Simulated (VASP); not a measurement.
CsCl, 2 atoms in the cell. It takes space group Pm-3m (No. 221, cubic). Conventional cell: a = 4.210 Å, b = 4.210 Å, c = 4.210 Å, α = 90.00°, β = 90.00°, γ = 90.00°. Cs (site symmetry m-3m) has 8 Cl at 3.65 Å and 6 Cs at 4.21 Å within 4.8 Å. Cl (site symmetry m-3m) has 8 Cs at 3.65 Å and 6 Cl at 4.21 Å within 4.8 Å.  This cell differs from its parent crystal: strained.

```yaml
Program: VASP 6.6.1
Task: single point
Functional: PBEsol
Potentials_or_basis: VASP PAW PBE potentials, release 64 (Cs_sv, Cl)
Cutoff: 500 eV
k_mesh: 6 × 6 × 6
Occupations: gaussian, width 0.02 eV
Spin: no spin polarisation
Dipole_correction: no
Further_INCAR_settings: ALGO = Normal; EDIFF = 1e-06; NBANDS = 15
```

Potentials or basis: VASP PAW PBE potentials, release 64 (Cs_sv, Cl).

Run with:

```sh
$ cat potpaw_PBE.64/Cs_sv/POTCAR potpaw_PBE.64/Cl/POTCAR > POTCAR
$ mpirun -np 1 vasp_std > vasp.out
```

Hardware: 1 thread of Intel Xeon 8259CL, with other jobs on the host.

Task: Estimate the wall time of this run.

Result: Wall time 15 s on 1 thread of Intel Xeon 8259CL, with other jobs on the host, peak memory 0.18 GiB. Counts: scf iterations 12, k points 20.
